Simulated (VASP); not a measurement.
Runs of VASP 6.6.1 on Al. The structure is that of space group I4/mmm (No. 139), or close to it. The cells are those of the table. 

| task | level | cell | k mesh | cutoff (eV) | grid for exact exchange (PRECFOCK) | share of exact exchange | gap on the mesh (eV) | pressure (GPa) | relaxed volume (Å³/atom) |
| --- | --- | --- | --- | --- | --- | --- | --- | --- | --- |
| relaxation of cell and atoms | PBE+D3(BJ) | relaxed from a = 2.824, b = 2.645, c = 2.800 Å, angles 110.8, 108.3, 109.4°, 1 atom | 11 × 12 × 12 | 600 | - | - | none | 0.0 | 15.79 |
| single point | HF | a = 2.914, b = 2.809, c = 2.902 Å, angles 111.0, 106.0, 111.3°, 1 atom | 6 × 6 × 6 | 520 | Normal | 1 | none | (b) | - |
| relaxation of cell and atoms | PBE | relaxed from a = 2.824, b = 2.645, c = 2.800 Å, angles 110.8, 108.3, 109.4°, 1 atom | 11 × 12 × 12 | 600 | - | - | none | 0.0 | 16.48 |
| relaxation of cell and atoms | PBE+D4 | relaxed from a = 2.824, b = 2.645, c = 2.800 Å, angles 110.8, 108.3, 109.4°, 1 atom | 11 × 12 × 12 | 600 | - | - | none | 0.0 | 15.83 |
| single point | PBE+D3(BJ) | a = 2.824, b = 2.645, c = 2.800 Å, angles 110.8, 108.3, 109.4°, 1 atom | 11 × 12 × 12 | 520 | - | - | none | (a) | - |
| single point | HF | a = 2.824, b = 2.645, c = 2.800 Å, angles 110.8, 108.3, 109.4°, 1 atom | 6 × 6 × 6 | 520 | Normal | 1 | none | 19.2 | - |

Alike in all rows: potentials or basis VASP PAW PBE potentials, release 64 (Al); no spin polarisation; smearing fermi-dirac 0.05 eV.

**Question.** Estimate the missing entries.

**Answer.** (a) 1.0; (b) 8.4.

Caveats: some runs use coarse meshes; the PAW data sets were made with another functional, which shifts forces and pressure a little (at least some runs); three body term missing (at least some runs).

A gap of «none» marks levels without a gap at the run's occupations.

Wall-clock times: PBE+D3(BJ) single point, 21 s; PBE+D3(BJ) cell relaxation, 2.9 min; PBE+D4 cell relaxation, 3 min; PBE cell relaxation, 3.2 min; HF single point (2 runs), 12 to 28 min each. They ran on one MPI rank of Intel Xeon 6975P-C (Granite Rapids) or Intel Xeon Platinum 8259CL (Skylake/Cascade Lake). Launch command: `mpirun -np 1 vasp_std > vasp.out`. Each time covers all that its run computed. The hosts were shared, so the times are rough.
